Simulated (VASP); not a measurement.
# Cu (Fm-3m) in VASP: a series of runs

The runs below take Cu through electric field gradients, with PBE.

All numbers are computed with VASP 6.6.1; they aren't measurements. Logs are shortened: lines on timing, memory, paths and dates and some standing lists are left out, and cuts for length are marked.

**1. The cell of the first run**

Symmetry: Fm-3m, No. 225, cubic system. Conventional cell: a = 3.581 Å, b = 3.581 Å, c = 3.581 Å, α = 90.00°, β = 90.00°, γ = 90.00°. Within 3.3 Å of Cu (site symmetry m-3m) lie 12 Cu at 2.53 Å.

**2. Electric field gradients, PBE (11.48 Å³/atom)**

Contents of INCAR:

```
SYSTEM = Cu
ALGO = Normal
EDIFF = 1E-8
ENCUT = 520
GGA = PE
ISIF = 2
ISMEAR = -1
LASPH = .TRUE.
LCHARG = .FALSE.
LEFG = .TRUE.
LREAL = .FALSE.
LWAVE = .FALSE.
NBANDS = 12
NELM = 60
PREC = Accurate
SIGMA = 0.03
```

Contents of KPOINTS:

```
k-points
0
G
  20 20 20
  0 0 0
```

Contents of POSCAR:

```
Cu
1.0
    0.0000000000      1.7903558495      1.7903558495
    1.7903558495      0.0000000000      1.7903558495
    1.7903558495      1.7903558495      0.0000000000
Cu
1
Direct
    0.0000000000      0.0000000000      0.0000000000
```

Potentials or basis: VASP PAW PBE potentials, release 64 (Cu).

Launch:

```bash
cat potpaw_PBE.64/Cu/POTCAR > POTCAR
mpirun -np 1 vasp_std > vasp.out
```

OUTCAR:

```text
SYSTEM = Cu
   EDIFF = 1E-8
   ENCUT = 520
   GGA = PE
   ISIF = 2
   ISMEAR = -1
   LASPH = .TRUE.
   LREAL = .FALSE.
   NELM = 60
   PREC = Accurate

 ion  position               nearest neighbor table
   1  0.000  0.000  0.000-

  LATTYP: Found a face centered cubic cell.
 ALAT       =     3.5807116990

  Lattice vectors:

 A1 = (   0.0000000000,   1.7903558495,   1.7903558495)
 A2 = (   1.7903558495,   0.0000000000,   1.7903558495)
 A3 = (   1.7903558495,   1.7903558495,   0.0000000000)

Analysis of symmetry for initial positions (statically):
=====================================================================
 Subroutine PRICEL returns:
 Original cell was already a primitive cell.

 Routine SETGRP: Setting up the symmetry group for a
 face centered cubic supercell.

 Subroutine GETGRP returns: Found 48 space group operations
 (whereof 48 operations were pure point group operations)
 out of a pool of 48 trial point group operations.

The static configuration has the point symmetry O_h .

Analysis of symmetry for dynamics (positions and initial velocities):
=====================================================================
 Subroutine PRICEL returns:
 Original cell was already a primitive cell.

 Routine SETGRP: Setting up the symmetry group for a
 face centered cubic supercell.

 Subroutine GETGRP returns: Found 48 space group operations
 (whereof 48 operations were pure point group operations)
 out of a pool of 48 trial point group operations.

The dynamic configuration has the point symmetry O_h .

 Subroutine INISYM returns: Found 48 space group operations
 (whereof 48 operations are pure point group operations),
 and found     1 'primitive' translations

----------------------------------------------------------------------------------------

                                     Primitive cell

  volume of cell :      11.4775

  direct lattice vectors                    reciprocal lattice vectors
     0.000000000  1.790355850  1.790355850    -0.279274090  0.279274090  0.279274090
     1.790355850  0.000000000  1.790355850     0.279274090 -0.279274090  0.279274090
     1.790355850  1.790355850  0.000000000     0.279274090  0.279274090 -0.279274090

  length of vectors
     2.531945524  2.531945524  2.531945524     0.483716912  0.483716912  0.483716912

  position of ions in fractional coordinates (direct lattice)
     0.000000000  0.000000000  0.000000000

  ion indices of the primitive-cell ions
   primitive index   ion index
                 1           1

----------------------------------------------------------------------------------------

 KPOINTS: k-points

Automatic generation of k-mesh.
 Grid dimensions read from file:
 generate k-points for:   20   20   20

 Generating k-lattice:

  Cartesian coordinates                     Fractional coordinates (reciprocal lattice)
    -0.013963704  0.013963704  0.013963704     0.050000000  0.000000000  0.000000000
     0.013963704 -0.013963704  0.013963704     0.000000000  0.050000000  0.000000000
     0.013963704  0.013963704 -0.013963704     0.000000000  0.000000000  0.050000000

  Length of vectors
     0.024185846  0.024185846  0.024185846

  Shift w.r.t. Gamma in fractional coordinates (k-lattice)
     0.000000000  0.000000000  0.000000000

 Subroutine IBZKPT returns following result:
 ===========================================

 Found    256 irreducible k-points:

 Following reciprocal coordinates:
            Coordinates               Weight
  0.000000  0.000000  0.000000      1.000000
  0.050000  0.000000  0.000000      8.000000
  0.100000  0.000000  0.000000      8.000000
  0.150000  0.000000  0.000000      8.000000
  0.200000  0.000000  0.000000      8.000000
  0.250000  0.000000  0.000000      8.000000
[... 16 lines left out ...]
 -0.400000  0.050000  0.000000     24.000000
 -0.350000  0.050000  0.000000     24.000000
 [... further k-points ...]
   k-points           NKPTS =    256   k-points in BZ     NKDIM =    256   number of bands    NBANDS=     12
   number of dos      NEDOS =    301   number of ions     NIONS =      1
   total plane-waves  NPLWV =   8000
   dimension x,y,z NGX =    20 NGY =   20 NGZ =   20
   dimension x,y,z NGXF=    40 NGYF=   40 NGZF=   40
   ions per type =               1
   NGX,Y,Z   is equivalent  to a cutoff of  13.13, 13.13, 13.13 a.u.
   NGXF,Y,Z  is equivalent  to a cutoff of  26.26, 26.26, 26.26 a.u.
 SYSTEM =  Cu
   PREC   = accura    normal or accurate (medium, high low for compatibility)
   ISTART =      0    job   : 0-new  1-cont  2-samecut
   ICHARG =      2    charge: 1-file 2-atom 10-const
   ISPIN  =      1    spin polarized calculation?
   LNONCOLLINEAR =      F non collinear calculations
   LSORBIT =      F    spin-orbit coupling
   LASPH  =      T    aspherical Exc in radial PAW
   ENCUT  =  520.0 eV  38.22 Ry    6.18 a.u.   4.71  4.71  4.71*2*pi/ulx,y,z
   NELM   =     60;   NELMIN=  2; NELMDL= -5     # of ELM steps
   EDIFF  = 0.1E-07   stopping-criterion for ELM
   LREAL  =      F    real-space projection
   EDIFFG = 0.1E-06   stopping-criterion for IOM
   NSW    =      0    number of steps for IOM
   IBRION =     -1    ionic relax: 0-MD 1-quasi-New 2-CG
   NFREE  =      0    steps in history (QN), initial steepest desc. (CG)
   ISIF   =      2    stress and relaxation
   ISYM   =      2    0-nonsym 1-usesym 2-fastsym
   POTIM  = 0.5000    time-step for ionic-motion
   TEBEG  =    0.0;   TEEND  =   0.0 temperature during run
   PSTRESS=    0.0 pullay stress
   NELECT =      11.0000    total number of electrons
   NUPDOWN=      -1.0000    fix difference up-down
   EMIN   =  10.00;   EMAX   =-10.00  energy-range for DOS
   EFERMI =   0.00;   METHOD = LEGACY
   ISMEAR =    -1;   SIGMA  =   0.03  broadening in eV -4-tet -1-fermi 0-gaus
   EFERMI_NEDOS =   21; number of points for ismear=-14 and -15
   IALGO  =     38    algorithm
   IMIX   =      4    mixing-type and parameters
     AMIX     =   0.40;   BMIX     =  1.00
     AMIX_MAG =   1.60;   BMIX_MAG =  1.00
  volume/ion in A,a.u.               =      11.48        77.45
  Fermi-wavevector in a.u.,A,eV,Ry     =   1.614072  3.050155 35.446306  2.605230
  Thomas-Fermi vector in A             =   2.709040
   LORBIT       =      0    0 simple, 1 ext, 2 COOP (PROOUT), +10 PAW based schemes
   GGA     = PE    functional components
   LHFCALC =     F    Hartree Fock is set to
   AEXX    =    0.0000 exact exchange contribution
   IVDW    =     0    specifies the selected vdW correction
   LEPSILON=     F    determine dielectric tensor
   LRPA    =     F    only Hartree local field effects (RPA)
 non-spin polarized calculation
  energy-cutoff  :      520.00
  volume of cell :       11.48
 maximum number of plane-waves:       331
   NGX =  9   NGY =  9   NGZ =  9

 number of electron      11.0000011 magnetization

 Free energy of the ion-electron system (eV)
  ---------------------------------------------------
  ext. energy  EPLUGINS =         0.00000000
  ---------------------------------------------------
  free energy    TOTEN  =        -3.71816365 eV

  energy without entropy =       -3.71743507  energy(sigma->0) =       -3.71779936

 E-fermi :   7.9192     XC(G=0): -12.8925

 val. band max:        7.9175263048   @ k =   0.5000   0.2500   0.1000
 cond. band min:       7.9761292075   @ k =  -0.4500   0.1000   0.0000
 fundamental gap:      0.0586029027
 Fermi energy:         7.9192034361

 k-point     1 :       0.0000    0.0000    0.0000
  band No.  band energies     occupation
      1      -1.6259      2.00000
      2       4.8307      2.00000
      3       4.8307      2.00000
      4       4.8307      2.00000
      5       5.6902      2.00000
      6       5.6902      2.00000
      7      30.7680      0.00000
      8      33.6363      0.00000
      9      33.6363      0.00000
     10      33.6363      0.00000
     11      36.1549      0.00000
     12      36.1549      0.00000

 k-point     2 :       0.0500    0.0000    0.0000
  band No.  band energies     occupation
      1      -1.5328      2.00000
      2       4.8102      2.00000
      3       4.8489      2.00000
      4       4.8489      2.00000
      5       5.6829      2.00000
      6       5.6829      2.00000
      7      30.3045      0.00000
      8      32.3548      0.00000
      9      33.3287      0.00000
     10      33.3287      0.00000
     11      36.5917      0.00000
     12      36.5917      0.00000
[... 316 lines left out ...]
 k-point    24 :      -0.3500    0.0500    0.0000
  band No.  band energies     occupation
      1       2.2456      2.00000
      2       4.8570      2.00000
      3       4.8988      2.00000
      4       5.0256      2.00000
      5       6.0192      2.00000
      6       6.3114      2.00000
      7      15.3984      0.00000
      8      28.0673      0.00000
      9      30.4464      0.00000
     10      31.5875      0.00000
     11      33.8244      0.00000
     12      35.6128      0.00000

 [... further k-points ...]

------------------------ aborting loop because EDIFF is reached ----------------------------------------

  FORCE on cell =-STRESS in cart. coord.  units (eV):
  Direction    XX          YY          ZZ          XY          YZ          ZX
  --------------------------------------------------------------------------------------
  -------------------------------------------------------------------------------------
  Total        0.4940640      0.4940640      0.4940640     -0.0000000     -0.0000000      0.0000000
  in kB       68.9676926     68.9676926     68.9676926     -0.0000000     -0.0000000      0.0000000
  external PRESSURE =      68.9676926 kB  Pullay stress =       0.0000000 kB

 VOLUME and BASIS-vectors are now :
 -----------------------------------------------------------------------------
  energy-cutoff  :      520.00
  volume of cell :       11.48
      direct lattice vectors                 reciprocal lattice vectors
     0.000000000  1.790355850  1.790355850    -0.279274090  0.279274090  0.279274090
     1.790355850  0.000000000  1.790355850     0.279274090 -0.279274090  0.279274090
     1.790355850  1.790355850  0.000000000     0.279274090  0.279274090 -0.279274090

 POSITION                                       TOTAL-FORCE (eV/Angst)
 -----------------------------------------------------------------------------------
      0.00000      0.00000      0.00000        -0.000000     -0.000000      0.000000
 -----------------------------------------------------------------------------------
    total drift:                                0.000000      0.000000      0.000000

  FREE ENERGIE OF THE ION-ELECTRON SYSTEM (eV)
  ---------------------------------------------------
  free  energy   TOTEN  =        -3.7181636507 eV

  energy  without entropy=       -3.7174350726  energy(sigma->0) =       -3.71779936

 Electric field gradients (V/A^2)
---------------------------------------------------------------------
 ion       V_xx      V_yy      V_zz      V_xy      V_xz      V_yz
---------------------------------------------------------------------
   1      -0.000     0.000    -0.000     0.002     0.002     0.002
---------------------------------------------------------------------

 Electric field gradients after diagonalization (V/A^2)
 (convention: |V_zz| > |V_xx| > |V_yy|)
----------------------------------------------------------------------
 ion       V_xx      V_yy      V_zz     asymmetry (V_yy - V_xx)/ V_zz
----------------------------------------------------------------------
   1      -0.002    -0.002     0.005       0.000
----------------------------------------------------------------------

           NMR quadrupolar parameters

 Cq : quadrupolar parameter    Cq=e*Q*V_zz/h
 eta: asymmetry parameters     (V_yy - V_xx)/ V_zz
 Q  : nuclear electric quadrupole moment in mb (millibarn)
----------------------------------------------------------------------
 ion       Cq(MHz)       eta       Q (mb)
----------------------------------------------------------------------
   1       0.000       0.000       1.000
----------------------------------------------------------------------
```

Run time: 57 s. Hardware: 1 thread of Intel Xeon 8259CL, shared host; peak memory 0.15 GiB.

Results:

```yaml
Free_energy: -3.7182 eV
Pressure: 6.9 GPa
Band_gap_on_the_k_mesh: zero (an odd number of electrons rules out a gap without spin polarisation)
Largest_electric_field_gradient_by_atom: zero within the noise of the run
```

Caveat: the cell stands under pressure.

**3. Electric field gradients, PBE (11.72 Å³/atom)**

This run uses another cell than the first one, of 11.72 Å³/atom.

Contents of INCAR:

```
SYSTEM = Cu
PREC = Accurate ; ENCUT = 520
EDIFF = 1E-8 ; ISMEAR = -1
SIGMA = 0.03 ; LREAL = .FALSE.
LASPH = .TRUE. ; NELM = 100
ALGO = Normal ; ISIF = 2
LWAVE = .FALSE. ; LCHARG = .FALSE.
GGA = PE ; LEFG = .TRUE.
NBANDS = 12
```

Contents of KPOINTS:

```
regular mesh
0
G
  20 20 20
  0 0 0
```

Contents of POSCAR:

```
Cu
1.0
    0.0000000000      1.8027035214      1.8027035214
    1.8027035214      0.0000000000      1.8027035214
    1.8027035214      1.8027035214      0.0000000000
Cu
1
Direct
    0.0000000000      0.0000000000      0.0000000000
```

Potentials or basis: VASP PAW PBE potentials, release 64 (Cu).

Launch:

```bash
cat potpaw_PBE.64/Cu/POTCAR > POTCAR
mpirun -np 1 vasp_std > vasp.out
```

OUTCAR:

```text
SYSTEM = Cu
   PREC = Accurate
   ENCUT = 520
   EDIFF = 1E-8
   ISMEAR = -1
   LREAL = .FALSE.
   LASPH = .TRUE.
   NELM = 100
   ISIF = 2
   GGA = PE

 ion  position               nearest neighbor table
   1  0.000  0.000  0.000-

  LATTYP: Found a face centered cubic cell.
 ALAT       =     3.6054070428

  Lattice vectors:

 A1 = (   0.0000000000,   1.8027035214,   1.8027035214)
 A2 = (   1.8027035214,   0.0000000000,   1.8027035214)
 A3 = (   1.8027035214,   1.8027035214,   0.0000000000)

[... 563 lines left out ...]
    total drift:                                0.000000     -0.000000      0.000000

  FREE ENERGIE OF THE ION-ELECTRON SYSTEM (eV)
  ---------------------------------------------------
  free  energy   TOTEN  =        -3.7260296385 eV

  energy  without entropy=       -3.7252946119  energy(sigma->0) =       -3.72566213

 Electric field gradients (V/A^2)
---------------------------------------------------------------------
 ion       V_xx      V_yy      V_zz      V_xy      V_xz      V_yz
---------------------------------------------------------------------
   1      -0.000    -0.000    -0.000     0.003     0.003     0.003
---------------------------------------------------------------------

 Electric field gradients after diagonalization (V/A^2)
 (convention: |V_zz| > |V_xx| > |V_yy|)
----------------------------------------------------------------------
 ion       V_xx      V_yy      V_zz     asymmetry (V_yy - V_xx)/ V_zz
----------------------------------------------------------------------
   1      -0.003    -0.003     0.005       0.000
----------------------------------------------------------------------

           NMR quadrupolar parameters

 Cq : quadrupolar parameter    Cq=e*Q*V_zz/h
 eta: asymmetry parameters     (V_yy - V_xx)/ V_zz
 Q  : nuclear electric quadrupole moment in mb (millibarn)
----------------------------------------------------------------------
 ion       Cq(MHz)       eta       Q (mb)
----------------------------------------------------------------------
   1       0.000       0.000       1.000
----------------------------------------------------------------------
```

stdout:

```text
POSCAR found type information on POSCAR Cu
 POSCAR found :  1 types and       1 ions
 scaLAPACK will be used
 LDA part: xc-table for (Slater+PW92), standard interpolation
 POSCAR, INCAR and KPOINTS ok, starting setup
 FFT: planning ... GRIDC
 FFT: planning ... GRID_SOFT
 FFT: planning ... GRID
 WAVECAR not read
 entering main loop
ion   1
```

Wall time 54 s (1 thread of Intel Xeon 8259CL, shared host); peak memory 0.15 GiB.

Results:

| Quantity | Value |
| --- | --- |
| Free energy | -3.7260 eV |
| Pressure | 3.5 GPa |
| Band gap on the k mesh | zero (an odd number of electrons rules out a gap without spin polarisation) |
| Largest electric field gradient by atom | zero within the noise of the run |

Caveat: the cell stands under pressure.

(Continued in part 2 of 2.)
